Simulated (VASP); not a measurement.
# Si3Ge (P-4m2) in VASP: notebook

The runs below take Si3Ge through single point, relaxation of cell and atoms, with PBE, HSE06.

Program: VASP 6.6.1. These are calculated values, not measurements. Logs are shortened: lines on timing, memory, paths and dates and some standing lists are left out, and cuts for length are marked.

### 1 The cell of the first run

Symmetry: P-4m2, No. 115, tetragonal system. The conventional cell has a = 3.916 Å, b = 3.916 Å, c = 5.521 Å, α = 90.00°, β = 90.00°, γ = 90.00°. Within 3.1 Å of Si (site symmetry 2mm) lie 2 Si at 2.38 Å and 2 Ge at 2.41 Å. Within 3.1 Å of Si (site symmetry -4m2) lie 4 Si at 2.38 Å. Within 3.2 Å of Ge (site symmetry -4m2) lie 4 Si at 2.41 Å.

### 2 Single point, PBE

File INCAR:

```
SYSTEM = Si3Ge
  PREC = Accurate
  ENCUT = 520
  EDIFF = 1E-6
  ISMEAR = -1
  SIGMA = 0.02
  LREAL = .False.
  LASPH = .True.
  NELM = 100
  ALGO = Normal
  ISIF = 2
  LWAVE = .False.
  LCHARG = .False.
  GGA = PE
  NBANDS = 21
```

File KPOINTS:

```
Automatic mesh
0
Gamma
  6 6 4
  0 0 0
```

File POSCAR:

```
Si3Ge
1.0
    3.9162185818      0.0000000000      0.0000000000
    0.0000000000      3.9162185818      0.0000000000
    0.0000000000      0.0000000000      5.5213670674
Si Ge
3 1
Direct
    0.5000000000      0.0000000000      0.7558950885
    0.5000000000      0.5000000000      0.0000000000
    0.0000000000      0.5000000000      0.2441049115
    0.0000000000      0.0000000000      0.5000000000
```

Potentials or basis: VASP PAW PBE potentials, release 64 (Si, Ge_d).

The run is started by

```sh
$ cat potpaw_PBE.64/Si/POTCAR potpaw_PBE.64/Ge_d/POTCAR > POTCAR
$ mpirun -np 1 vasp_std > vasp.out
```

OUTCAR:

```text
SYSTEM = Si3Ge
   PREC = Accurate
   ENCUT = 520
   EDIFF = 1E-6
   ISMEAR = -1
   LREAL = .False.
   LASPH = .True.
   NELM = 100
   ISIF = 2
   GGA = PE

 ion  position               nearest neighbor table
   1  0.500  0.000  0.756-   2 2.38   2 2.38   4 2.41   4 2.41
   2  0.500  0.500  0.000-   1 2.38   3 2.38   1 2.38   3 2.38
   3  0.000  0.500  0.244-   2 2.38   2 2.38   4 2.41   4 2.41
   4  0.000  0.000  0.500-   1 2.41   3 2.41   3 2.41   1 2.41

  LATTYP: Found a simple tetragonal cell.
 ALAT       =     3.9162185818
 C/A-ratio  =     1.4098720365

  Lattice vectors:

 A1 = (   3.9162185818,   0.0000000000,   0.0000000000)
 A2 = (   0.0000000000,   3.9162185818,   0.0000000000)
 A3 = (   0.0000000000,   0.0000000000,   5.5213670674)

Analysis of symmetry for initial positions (statically):
=====================================================================
 Subroutine PRICEL returns:
 Original cell was already a primitive cell.

 Routine SETGRP: Setting up the symmetry group for a
 simple tetragonal supercell.

 Subroutine GETGRP returns: Found  8 space group operations
 (whereof  8 operations were pure point group operations)
 out of a pool of 16 trial point group operations.

The static configuration has the point symmetry D_2d.

Analysis of symmetry for dynamics (positions and initial velocities):
=====================================================================
 Subroutine PRICEL returns:
 Original cell was already a primitive cell.

 Routine SETGRP: Setting up the symmetry group for a
 simple tetragonal supercell.

 Subroutine GETGRP returns: Found  8 space group operations
 (whereof  8 operations were pure point group operations)
 out of a pool of 16 trial point group operations.

The dynamic configuration has the point symmetry D_2d.

 Subroutine INISYM returns: Found  8 space group operations
 (whereof  8 operations are pure point group operations),
 and found     1 'primitive' translations

----------------------------------------------------------------------------------------

                                     Primitive cell

  volume of cell :      84.6799

  direct lattice vectors                    reciprocal lattice vectors
     3.916218582  0.000000000  0.000000000     0.255348362  0.000000000  0.000000000
     0.000000000  3.916218582  0.000000000     0.000000000  0.255348362  0.000000000
[... 82 lines left out ...]
   ICHARG =      2    charge: 1-file 2-atom 10-const
   ISPIN  =      1    spin polarized calculation?
   LNONCOLLINEAR =      F non collinear calculations
   LSORBIT =      F    spin-orbit coupling
   LASPH  =      T    aspherical Exc in radial PAW
   ENCUT  =  520.0 eV  38.22 Ry    6.18 a.u.   7.28  7.28 10.27*2*pi/ulx,y,z
   NELM   =    100;   NELMIN=  2; NELMDL= -5     # of ELM steps
   EDIFF  = 0.1E-05   stopping-criterion for ELM
   LREAL  =      F    real-space projection
   EDIFFG = 0.1E-04   stopping-criterion for IOM
   NSW    =      0    number of steps for IOM
   IBRION =     -1    ionic relax: 0-MD 1-quasi-New 2-CG
   NFREE  =      0    steps in history (QN), initial steepest desc. (CG)
   ISIF   =      2    stress and relaxation
   ISYM   =      2    0-nonsym 1-usesym 2-fastsym
   POTIM  = 0.5000    time-step for ionic-motion
   TEBEG  =    0.0;   TEEND  =   0.0 temperature during run
   PSTRESS=    0.0 pullay stress
   NELECT =      26.0000    total number of electrons
   NUPDOWN=      -1.0000    fix difference up-down
   EMIN   =  10.00;   EMAX   =-10.00  energy-range for DOS
   EFERMI =   0.00;   METHOD = LEGACY
   ISMEAR =    -1;   SIGMA  =   0.02  broadening in eV -4-tet -1-fermi 0-gaus
   EFERMI_NEDOS =   21; number of points for ismear=-14 and -15
   IALGO  =     38    algorithm
   IMIX   =      4    mixing-type and parameters
     AMIX     =   0.40;   BMIX     =  1.00
     AMIX_MAG =   1.60;   BMIX_MAG =  1.00
  volume/ion in A,a.u.               =      21.17       142.86
  Fermi-wavevector in a.u.,A,eV,Ry     =   1.104432  2.087075 16.595990  1.219771
  Thomas-Fermi vector in A             =   2.240905
   LORBIT       =      0    0 simple, 1 ext, 2 COOP (PROOUT), +10 PAW based schemes
   GGA     = PE    functional components
   LHFCALC =     F    Hartree Fock is set to
   AEXX    =    0.0000 exact exchange contribution
   IVDW    =     0    specifies the selected vdW correction
   LEPSILON=     F    determine dielectric tensor
   LRPA    =     F    only Hartree local field effects (RPA)
 non-spin polarized calculation
  energy-cutoff  :      520.00
  volume of cell :       84.68
 maximum number of plane-waves:      2316
 NGX is ok and might be reduce to    30
   NGX = 15   NGY = 15   NGZ = 21

 number of electron      26.0000025 magnetization

 Free energy of the ion-electron system (eV)
  ---------------------------------------------------
  ext. energy  EPLUGINS =         0.00000000
  ---------------------------------------------------
  free energy    TOTEN  =       -20.71758527 eV

  energy without entropy =      -20.71758482  energy(sigma->0) =      -20.71758505

 E-fermi :   5.5723     XC(G=0):  -9.4553

 val. band max:        5.3657141383   @ k =   0.0000   0.0000   0.0000
 cond. band min:       5.7629666611   @ k =   0.5000   0.5000   0.0000
 fundamental gap:      0.3972525228
 Fermi energy:         5.5723060779

 k-point     1 :       0.0000    0.0000    0.0000
  band No.  band energies     occupation
      1     -18.8384      2.00000
      2     -18.8301      2.00000
      3     -18.8301      2.00000
      4     -18.8107      2.00000
      5     -18.8058      2.00000
      6      -6.6550      2.00000
[... 565 lines left out ...]
     20      12.7757      0.00000
     21      13.0242      0.00000

 [... further k-points ...]
[... 5 lines left out ...]
  --------------------------------------------------------------------------------------
  -------------------------------------------------------------------------------------
  Total       -0.0547388     -0.0547388     -0.0574858      0.0000000      0.0000000      0.0000000
  in kB       -1.0356791     -1.0356791     -1.0876547      0.0000000      0.0000000      0.0000000
  external PRESSURE =      -1.0530043 kB  Pullay stress =       0.0000000 kB

 VOLUME and BASIS-vectors are now :
 -----------------------------------------------------------------------------
  energy-cutoff  :      520.00
  volume of cell :       84.68
      direct lattice vectors                 reciprocal lattice vectors
     3.916218582  0.000000000  0.000000000     0.255348362  0.000000000  0.000000000
     0.000000000  3.916218582  0.000000000     0.000000000  0.255348362  0.000000000
     0.000000000  0.000000000  5.521367067     0.000000000  0.000000000  0.181114566

 POSITION                                       TOTAL-FORCE (eV/Angst)
 -----------------------------------------------------------------------------------
      1.95811      0.00000      4.17357        -0.000000      0.000000     -0.000852
      1.95811      1.95811      0.00000        -0.000000     -0.000000      0.000000
      0.00000      1.95811      1.34779        -0.000000      0.000000      0.000852
      0.00000      0.00000      2.76068         0.000000      0.000000      0.000000
 -----------------------------------------------------------------------------------
    total drift:                                0.000000      0.000000      0.000000

  FREE ENERGIE OF THE ION-ELECTRON SYSTEM (eV)
  ---------------------------------------------------
  free  energy   TOTEN  =       -20.7175852669 eV

  energy  without entropy=      -20.7175848238  energy(sigma->0) =      -20.71758505
```

OSZICAR:

```text
N       E                     dE             d eps       ncg     rms          rms(c)
DAV:   1     0.161921917552E+03    0.16192E+03   -0.11905E+04  1471   0.197E+03
DAV:   2     0.209815906246E+01   -0.15982E+03   -0.15199E+03  1372   0.530E+02
DAV:   3    -0.201392968397E+02   -0.22237E+02   -0.22011E+02  1519   0.106E+02
DAV:   4    -0.209825264591E+02   -0.84323E+00   -0.84232E+00  1528   0.222E+01
DAV:   5    -0.210032404923E+02   -0.20714E-01   -0.20712E-01  1641   0.394E+00    0.612E+00
DAV:   6    -0.208062177972E+02    0.19702E+00   -0.10243E-01  1481   0.193E+00    0.369E+00
DAV:   7    -0.207144578699E+02    0.91760E-01   -0.19825E-01  1393   0.232E+00    0.233E-01
DAV:   8    -0.207166125384E+02   -0.21547E-02   -0.14741E-02  1517   0.995E-01    0.139E-01
DAV:   9    -0.207174800211E+02   -0.86748E-03   -0.16395E-03  1466   0.269E-01    0.808E-02
DAV:  10    -0.207175337814E+02   -0.53760E-04   -0.82295E-05  1575   0.625E-02    0.448E-02
DAV:  11    -0.207175854985E+02   -0.51717E-04   -0.93119E-05  1410   0.564E-02    0.160E-02
DAV:  12    -0.207175852669E+02    0.23154E-06   -0.27117E-06  1511   0.165E-02
   1 F= -.20717585E+02 E0= -.20717585E+02  d E =-.443149E-06
```

Run time: 15 s. Hardware: 1 thread of Intel Xeon 6975P-C (Granite Rapids), shared host; peak memory 0.2 GiB.

What came out:

- Free energy: -20.7176 eV
- Pressure: -0.1 GPa
- Band gap on the k mesh: 0.40 eV, indirect (least direct gap 0.67 eV)

Levels at points of the mesh, in eV from the valence-band top:
| k point | band 11 | band 12 | band 13 | band 14 | band 15 | band 16 |
| --- | --- | --- | --- | --- | --- | --- |
| (0.00, 0.00, 0.00) | -0.03 | 0.00 | 0.00 | 0.67 | 0.83 | 2.24 |
| (0.50, 0.00, 0.00) | -3.64 | -1.52 | -1.22 | 2.13 | 2.52 | 4.59 |
| (0.50, 0.50, 0.00) | -2.84 | -2.84 | -2.77 | 0.40 | 0.86 | 0.86 |
| (0.00, 0.00, 0.50) | -2.04 | -1.76 | -1.76 | 0.92 | 1.25 | 3.07 |
| (0.50, 0.00, 0.50) | -1.24 | -1.20 | -1.07 | 0.89 | 1.33 | 3.23 |
| (0.50, 0.50, 0.50) | -3.78 | -3.78 | -3.71 | 4.20 | 4.38 | 4.38 |

A k mesh can miss the band edges.

### 3 Relaxation of cell and atoms, PBE

This run uses another cell than the first one, of 17.89 Å³/atom, 0.845 times its volume.

File INCAR:

```
PREC = Accurate ; ENCUT = 600
EDIFF = 1E-6 ; ISMEAR = -1
SIGMA = 0.02 ; LREAL = False
LASPH = True ; NELM = 100
ALGO = Normal ; ISIF = 3
LWAVE = False ; LCHARG = False
GGA = PE ; IBRION = 2
NSW = 80 ; EDIFFG = -0.005
```

File KPOINTS:

```
Automatic mesh
0
Gamma
  6 6 4
```

File POSCAR:

```
Si3Ge
1.0
    3.6987295116      0.0000000000      0.0000000000
    0.0000000000      3.6987295116      0.0000000000
    0.0000000000      0.0000000000      5.2307934389
Si Ge
3 1
Direct
    0.5000000000      0.0000000000      0.7500000000
    0.5000000000      0.5000000000      0.0000000000
    0.0000000000      0.5000000000      0.2500000000
    0.0000000000      0.0000000000      0.5000000000
```

Potentials or basis: VASP PAW PBE potentials, release 64 (Si, Ge_d).

The run is started by

```sh
$ cat potpaw_PBE.64/Si/POTCAR potpaw_PBE.64/Ge_d/POTCAR > POTCAR
$ mpirun -np 1 vasp_std > vasp.out
```

Run time: 73 s. Hardware: 1 thread of Intel Xeon 6975P-C (Granite Rapids), shared host; peak memory 0.21 GiB.

The run converged. Its results:

```
Free energy                            : -20.7170 eV
Relaxed volume                         : 21.15 Å³/atom
Relaxed cell                           : a = 3.914 Å, b = 3.914 Å, c = 5.521 Å, α = 90.00°, β = 90.00°, γ = 90.00°
Space group after relaxing (to 0.05 Å) : P-4m2 (No. 115)
Energy gained by relaxing              : 177.6 meV/atom
Ionic steps                            : 8
Pressure after relaxing                : 0.0 GPa
Band gap on the k mesh                 : 0.39 eV, indirect (least direct gap 0.67 eV)
```

The path:
```csv
step,energy change (eV),largest force (eV/Å),pressure (GPa),volume (Å³)
1,0.0000,0.6577,19.69,71.56
2,-0.3581,0.0094,-8.11,96.83
3,-0.7075,0.1997,-0.15,84.84
4,-0.7076,0.2060,0.02,84.55
5,-0.7100,0.0643,0.18,84.48
6,-0.7102,0.0071,0.23,84.45
7,-0.7102,0.0104,-0.16,84.81
8,-0.7103,0.0007,0.00,84.58
```

Final structure:
```xyz
4
Lattice="3.9141 0.0000 0.0000 0.0000 3.9141 0.0000 0.0000 0.0000 5.5209" Properties=species:S:1:pos:R:3 pbc="T T T"
Si    1.9571    0.0000    4.1731
Si    1.9571    1.9571    5.5209
Si    0.0000    1.9571    1.3478
Ge    0.0000    0.0000    2.7604
```

Levels at points of the mesh, in eV from the valence-band top:
```csv
k point,band 9,band 10,band 11,band 12,band 13,band 14,band 15,band 16,band 17
"(0.00, 0.00, 0.00)",-2.88,-2.88,-0.03,0.00,0.00,0.67,0.83,2.26,2.54
"(0.50, 0.00, 0.00)",-5.48,-3.72,-3.64,-1.52,-1.22,2.14,2.52,4.60,4.77
"(0.50, 0.50, 0.00)",-7.81,-2.91,-2.84,-2.84,-2.78,0.39,0.85,0.85,1.02
"(0.00, 0.00, 0.50)",-3.55,-2.04,-2.04,-1.76,-1.76,0.92,1.25,3.07,3.18
"(0.50, 0.00, 0.50)",-6.85,-1.43,-1.24,-1.21,-1.07,0.90,1.34,3.23,3.34
"(0.50, 0.50, 0.50)",-7.66,-3.79,-3.79,-3.79,-3.72,4.20,4.37,4.37,4.54
```

Caveat: the volume moved by over 15 % at a fixed basis, so the end points are rough. A k mesh can miss the band edges.

### 4 Single point, HSE06

This run uses another cell than the first one, of 20.72 Å³/atom, 0.979 times its volume.

File POSCAR:

```
Si3Ge
1.0
    3.8880966146      0.0000000000      0.0000000000
    0.0000000000      3.8880966146      0.0000000000
    0.0000000000      0.0000000000      5.4836776114
Si Ge
3 1
Direct
    0.5000000000      0.0000000000      0.7548774919
    0.5000000000      0.5000000000      0.0000000000
    0.0000000000      0.5000000000      0.2451225081
    0.0000000000      0.0000000000      0.5000000000
```

File INCAR.step1:

```
SYSTEM = Si3Ge
PREC = Accurate
ENCUT = 520
EDIFF = 1E-5
ISMEAR = 0
SIGMA = 0.01
LREAL = .FALSE.
LASPH = .TRUE.
NELM = 100
ALGO = Normal
ISIF = 2
LWAVE = .TRUE.
LCHARG = .FALSE.
NBANDS = 21
GGA = PE
```

File INCAR.step2:

```
SYSTEM = Si3Ge
PREC = Accurate
ENCUT = 520
EDIFF = 1E-7
ISMEAR = 0
SIGMA = 0.01
LREAL = .FALSE.
LASPH = .TRUE.
NELM = 100
ALGO = Normal
ISIF = 2
LWAVE = .FALSE.
LCHARG = .FALSE.
GGA = PE
LHFCALC = .TRUE.
HFSCREEN = 0.2079
PRECFOCK = Normal
NBANDS = 21
ISTART = 1
```

File KPOINTS:

```
regular mesh
0
G
  4 4 4
  0 0 0
```

The run is started by

```sh
$ cat potpaw_PBE.64/Si/POTCAR potpaw_PBE.64/Ge_d/POTCAR > POTCAR
$ cp INCAR.step1 INCAR
$ mpirun -np 1 vasp_std > vasp.out
$ cp INCAR.step2 INCAR
$ mpirun -np 1 vasp_std > vasp.out
```

It took 18 min on 1 thread of Intel Xeon 6975P-C (Granite Rapids), shared host; peak memory 0.33 GiB.

It converged, with:

```
Free energy            : -24.0069 eV
Pressure               : -0.1 GPa
Largest force          : 0.047 eV/Å
Band gap on the k mesh : 0.96 eV, indirect (least direct gap 1.23 eV)
```

Forces on the atoms (eV/Å):
```
Si   0.000  0.000  0.047
Si   0.000  0.000  0.000
Si   0.000  0.000 -0.047
Ge   0.000  0.000  0.000
```

Stress tensor (GPa, compression positive):
```
 0.25  0.00  0.00
 0.00  0.25  0.00
 0.00  0.00 -0.79
```

Levels at points of the mesh, in eV from the valence-band top:
| k point | band 11 | band 12 | band 13 | band 14 | band 15 | band 16 |
| --- | --- | --- | --- | --- | --- | --- |
| (0.00, 0.00, 0.00) | 0.00 | 0.00 | 0.00 | 1.23 | 1.39 | 3.28 |
| (0.50, 0.00, 0.00) | -4.04 | -1.67 | -1.36 | 2.91 | 3.29 | 5.58 |
| (0.50, 0.50, 0.00) | -3.17 | -3.17 | -3.10 | 0.96 | 1.39 | 1.39 |
| (0.00, 0.00, 0.50) | -2.25 | -1.97 | -1.97 | 1.54 | 1.85 | 3.85 |
| (0.50, 0.00, 0.50) | -1.37 | -1.31 | -1.21 | 1.68 | 2.11 | 4.02 |
| (0.50, 0.50, 0.50) | -4.21 | -4.20 | -4.14 | 4.99 | 5.17 | 5.17 |

Caveat: the PAW data sets were made with another functional, which shifts forces and pressure a little.

### 5 The runs side by side

| task | level | cell | k mesh | cutoff (eV) | smearing | grid for exact exchange (PRECFOCK) | screening parameter | gap on the mesh (eV) | pressure (GPa) |
| --- | --- | --- | --- | --- | --- | --- | --- | --- | --- |
| single point | PBE | a = 3.916, b = 3.916, c = 5.521 Å, 4 atoms | 6 × 6 × 4 | 520 | fermi-dirac 0.02 eV | - | - | 0.40 | -0.1 |
| relaxation of cell and atoms | PBE | relaxed from a = 3.699, b = 3.699, c = 5.231 Å, 4 atoms | 6 × 6 × 4 | 600 | fermi-dirac 0.02 eV | - | - | 0.39 | 0.0 |
| single point | HSE06 | a = 3.888, b = 3.888, c = 5.484 Å, 4 atoms | 4 × 4 × 4 | 520 | gaussian 0.01 eV | Normal | 0.2079 1/Å | 0.96 | -0.1 |

Alike in all rows: potentials or basis VASP PAW PBE potentials, release 64 (Si, Ge_d); no spin polarisation.

Caveats: the volume moved by over 15 % at a fixed basis, so the end points are rough (some runs); the PAW data sets were made with another functional, which shifts forces and pressure a little (some runs).

Total energies depend on the potentials used, so only differences within one code and one set of settings carry meaning.
